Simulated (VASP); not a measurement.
Wanted: the native input for a VASP 6.6.1 run.

| Property | Result |
| --- | --- |
| Task | single point |
| Functional | PBE |
| Potentials or basis | VASP PAW PBE potentials, release 64 (Ti_sv, B) |
| Cutoff | 520 eV |
| k mesh | 4 × 6 × 4 |
| Occupations | gaussian, width 0.1 eV |
| Spin | no spin polarisation |
| Dipole correction | no |
| Further INCAR settings | ALGO = Normal; EDIFF = 1e-06; NBANDS = 44 |

The structure of Ti2B3 lies in POSCAR:

```
Ti2B3
1.0
    4.8456120074      0.0000000000      0.1589354172
    0.0000000000      3.2147931269      0.0000000000
   -0.2132074468      0.0000000000      6.4077084954
Ti B
4 6
Direct
    0.2597991626      0.0000000000      0.4499951212
    0.2598082731      0.0000000000      0.9499857255
    0.6330259717      0.5000000000      0.2000448254
    0.6330604195      0.5000000000      0.6999692677
    0.9461492290      0.0000000000      0.1999650603
    0.9461169873      0.0000000000      0.6999580383
    0.1452169044      0.5000000000      0.6999914642
    0.1452324827      0.5000000000      0.1999001694
    0.7457698419      0.0000000000      0.9500934365
    0.7458208875      0.0000000000      0.4500968914
```

These files were run (other wordings do the same):

INCAR

```
  PREC = Accurate
  ENCUT = 520
  EDIFF = 1E-6
  ISMEAR = 0
  SIGMA = 0.1
  LREAL = False
  LASPH = True
  NELM = 100
  ALGO = Normal
  ISIF = 2
  LWAVE = False
  LCHARG = False
  GGA = PE
  NBANDS = 44
```

KPOINTS

```
regular mesh
0
Gamma
  4 6 4
```

Potentials or basis: VASP PAW PBE potentials, release 64 (Ti_sv, B).

The run is started by

```bash
$ cat potpaw_PBE.64/Ti_sv/POTCAR potpaw_PBE.64/B/POTCAR > POTCAR
$ mpirun -np 1 vasp_std > vasp.out
```

It gave:

| Item | Value |
| --- | --- |
| Pressure | 0.0 GPa |
| Largest force | 0.022 eV/Å |
| Band gap on the k mesh | zero (bands 33 and 34 overlap by 1.83 eV) |

Run time: 110 s on 1 thread of Intel(R) Xeon(R) 6975P-C (Granite Rapids), with other jobs on the host, peak memory 0.27 GiB.
